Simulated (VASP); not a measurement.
# YSb (Fm-3m) in VASP: further runs, part 2 of 2

VASP 6.6.1. The steps go on from the part before.

### Step 3. Single point, LDA

This run uses another cell than the first one, of 29.05 Å³/atom.

Input file INCAR:

```
SYSTEM = YSb
PREC = Accurate
ENCUT = 500
EDIFF = 1E-6
ISMEAR = -1
SIGMA = 0.05
LREAL = .False.
LASPH = .True.
NELM = 120
ALGO = Normal
ISIF = 2
LWAVE = .False.
LCHARG = .False.
GGA = CA
NBANDS = 15
GGA_COMPAT = .False.
```

Input file KPOINTS:

```
Automatic mesh
0
Gamma
  8 8 8
  0 0 0
```

Input file POSCAR:

```
YSb
1.0
    0.0000000000      3.0742275620      3.0742275620
    3.0742275620      0.0000000000      3.0742275620
    3.0742275620      3.0742275620      0.0000000000
Y Sb
1 1
Direct
    0.5000000000      0.5000000000      0.5000000000
    0.0000000000      0.0000000000      0.0000000000
```

Potentials or basis: VASP PAW LDA potentials, release 64 (Y_sv, Sb).

The run is started by

```
$ cat potpaw_LDA.64/Y_sv/POTCAR potpaw_LDA.64/Sb/POTCAR > POTCAR
$ mpirun -np 1 vasp_std > vasp.out
```

OUTCAR:

```text
SYSTEM = YSb
   PREC = Accurate
   ENCUT = 500
   EDIFF = 1E-6
   ISMEAR = -1
   LREAL = .False.
   LASPH = .True.
   NELM = 120
   ISIF = 2
   GGA = CA

 ion  position               nearest neighbor table
   1  0.500  0.500  0.500-   2 3.07   2 3.07   2 3.07   2 3.07   2 3.07   2 3.07
   2  0.000  0.000  0.000-   1 3.07   1 3.07   1 3.07   1 3.07   1 3.07   1 3.07

  LATTYP: Found a face centered cubic cell.
 ALAT       =     6.1484551240

  Lattice vectors:

[... 616 lines left out ...]
 [... further k-points ...]

------------------------ aborting loop because EDIFF is reached ----------------------------------------

  FORCE on cell =-STRESS in cart. coord.  units (eV):
  Direction    XX          YY          ZZ          XY          YZ          ZX
  --------------------------------------------------------------------------------------
  -------------------------------------------------------------------------------------
  Total       -0.9448485     -0.9448485     -0.9448485     -0.0000000      0.0000000      0.0000000
  in kB      -26.0516195    -26.0516195    -26.0516195     -0.0000000      0.0000000      0.0000000
  external PRESSURE =     -26.0516195 kB  Pullay stress =       0.0000000 kB

 VOLUME and BASIS-vectors are now :
 -----------------------------------------------------------------------------
  energy-cutoff  :      500.00
  volume of cell :       58.11
      direct lattice vectors                 reciprocal lattice vectors
     0.000000000  3.074227562  3.074227562    -0.162642482  0.162642482  0.162642482
     3.074227562  0.000000000  3.074227562     0.162642482 -0.162642482  0.162642482
     3.074227562  3.074227562  0.000000000     0.162642482  0.162642482 -0.162642482

 POSITION                                       TOTAL-FORCE (eV/Angst)
 -----------------------------------------------------------------------------------
      3.07423      3.07423      3.07423         0.000000     -0.000000      0.000000
      0.00000      0.00000      0.00000        -0.000000      0.000000     -0.000000
 -----------------------------------------------------------------------------------
    total drift:                               -0.000000     -0.000000      0.000000

  FREE ENERGIE OF THE ION-ELECTRON SYSTEM (eV)
  ---------------------------------------------------
  free  energy   TOTEN  =       -14.2116254808 eV

  energy  without entropy=      -14.2088437572  energy(sigma->0) =      -14.21023462
```

stdout:

```text
POSCAR found type information on POSCAR Y Sb
 POSCAR found :  2 types and       2 ions
 scaLAPACK will be used
 LDA part: xc-table for (Slater(with rela. corr.)+CA(PZ))
 , standard interpolation
 POSCAR, INCAR and KPOINTS ok, starting setup
 FFT: planning ... GRIDC
 FFT: planning ... GRID_SOFT
 FFT: planning ... GRID
 WAVECAR not read
 entering main loop
```

Run time: 14 s. Hardware: 1 thread of Intel Xeon 8481C, shared host; peak memory 0.18 GiB.

Results:

* Free energy: -14.2116 eV
* Pressure: -2.6 GPa
* Band gap on the k mesh: zero (bands 8 and 9 overlap by 1.29 eV)

Levels at points of the mesh, in eV from the Fermi level:
```
           k point  band 4  band 5  band 6  band 7  band 8  band 9  band 10  band 11  band 12  band 13
(0.00, 0.00, 0.00)  -22.66   -9.92    0.79    0.79    0.79    1.05     1.05     1.05     1.71     1.71
(0.50, 0.00, 0.00)  -22.66   -8.41   -4.24   -1.80   -1.80    2.87     2.87     3.13     3.44     6.16
(0.50, 0.50, 0.00)  -22.69   -8.75   -2.86   -0.69   -0.69   -0.49     2.55     2.92     3.55     3.55
```

Caveat: spin-orbit coupling is left out, which moves the levels of the heavy elements.

### Step 4. Single point, LDA

This run uses another cell than the first one, of 30.24 Å³/atom.

Input file INCAR:

```
SYSTEM = YSb
PREC     = Accurate       ! precision mode
ENCUT    = 500            ! plane-wave cutoff, eV
EDIFF    = 1E-6           ! SCF threshold, eV
ISMEAR   = -1             ! smearing method
SIGMA    = 0.05           ! smearing width, eV
LREAL    = .False.        ! projectors in reciprocal space
LASPH    = .True.         ! aspherical terms in the spheres
NELM     = 120            ! most SCF steps
ALGO     = Normal         ! electronic algorithm
ISIF     = 2              ! what is computed and relaxed
LWAVE    = .False.        ! write WAVECAR
LCHARG   = .True.         ! write CHGCAR
GGA      = CA             ! functional
LELF     = .True.         ! ELF
LVHAR    = .True.       
NBANDS   = 15             ! bands
GGA_COMPAT= .False.
```

Input file KPOINTS:

```
regular mesh
0
Gamma
  8 8 8
  0 0 0
```

Input file POSCAR:

```
YSb
1.0
    0.0000000000      3.1154972861      3.1154972861
    3.1154972861      0.0000000000      3.1154972861
    3.1154972861      3.1154972861      0.0000000000
Y Sb
1 1
Direct
    0.5000000000      0.5000000000      0.5000000000
    0.0000000000      0.0000000000      0.0000000000
```

The run is started by

```
$ cat potpaw_LDA.64/Y_sv/POTCAR potpaw_LDA.64/Sb/POTCAR > POTCAR
$ mpirun -np 1 vasp_std > vasp.out
```

It took 16 s on 1 thread of Intel Xeon 8481C, shared host; peak memory 0.18 GiB.

It converged, with:

| Quantity | Value |
| --- | --- |
| Free energy | -14.1566 eV |
| Pressure | -4.8 GPa |
| Band gap on the k mesh | zero (bands 8 and 9 overlap by 1.13 eV) |

Levels at points of the mesh, in eV from the Fermi level:
```
           k point  band 6  band 7  band 8  band 9  band 10  band 11
(0.00, 0.00, 0.00)    0.73    0.73    0.73    1.06     1.06     1.06
(0.50, 0.00, 0.00)   -4.10   -1.73   -1.73    2.78     2.78     3.00
(0.50, 0.50, 0.00)   -2.80   -0.70   -0.70   -0.40     2.46     2.73
```

Caveat: the cell stands under tension; spin-orbit coupling is left out, which moves the levels of the heavy elements.

### Step 5. Single point, LDA

This run uses another cell than the first one, of 30.83 Å³/atom.

Input file INCAR:

```
SYSTEM = YSb
PREC = Accurate
ENCUT = 500
EDIFF = 1E-6
ISMEAR = -1
SIGMA = 0.05
LREAL = .FALSE.
LASPH = .TRUE.
NELM = 120
ALGO = Normal
ISIF = 2
LWAVE = .FALSE.
LCHARG = .TRUE.
LELF = .TRUE.
LVHAR = .TRUE.
NBANDS = 15
GGA_COMPAT = .FALSE.
```

Input file KPOINTS:

```
Automatic mesh
0
G
  8 8 8
  0 0 0
```

Input file POSCAR:

```
YSb
1.0
    0.0000000000      3.1357283548      3.1357283548
    3.1357283548      0.0000000000      3.1357283548
    3.1357283548      3.1357283548      0.0000000000
Y Sb
1 1
Direct
    0.5000000000      0.5000000000      0.5000000000
    0.0000000000      0.0000000000      0.0000000000
```

The run is started by

```
$ cat potpaw_LDA.64/Y_sv/POTCAR potpaw_LDA.64/Sb/POTCAR > POTCAR
$ mpirun -np 1 vasp_std > vasp.out
```

Run time: 9.6 s. Hardware: 1 thread of Intel Xeon 6975P-C (Granite Rapids), shared host; peak memory 0.18 GiB.

It converged, with:

* Free energy: -14.1179 eV
* Pressure: -5.7 GPa
* Band gap on the k mesh: zero (bands 8 and 9 overlap by 1.06 eV)

Levels at points of the mesh, in eV from the Fermi level:
```csv
k point,band 6,band 7,band 8,band 9,band 10,band 11
"(0.00, 0.00, 0.00)",0.70,0.70,0.70,1.07,1.07,1.07
"(0.50, 0.00, 0.00)",-4.04,-1.69,-1.69,2.73,2.73,2.94
"(0.50, 0.50, 0.00)",-2.76,-0.71,-0.71,-0.36,2.41,2.64
```

Caveat: the cell stands under tension; spin-orbit coupling is left out, which moves the levels of the heavy elements.

### Step 6. The runs side by side

| cell | gap on the mesh (eV) | pressure (GPa) |
| --- | --- | --- |
| a = 4.318 Å, angles 60.0°, 2 atoms | none | -1.3 |
| a = 4.348 Å, angles 60.0°, 2 atoms | none | -2.6 |
| a = 4.406 Å, angles 60.0°, 2 atoms | none | -4.8 |
| a = 4.435 Å, angles 60.0°, 2 atoms | none | -5.7 |

Alike in all rows: task single point; level LDA; potentials or basis VASP PAW LDA potentials, release 64 (Y_sv, Sb); no spin polarisation; k mesh 8 × 8 × 8; cutoff (eV) 500; smearing fermi-dirac 0.05 eV.

Caveats: spin-orbit coupling is left out, which moves the levels of the heavy elements; the cell stands under tension (at least some runs).

Total energies depend on the potentials used, so only differences within one code and one set of settings carry meaning.
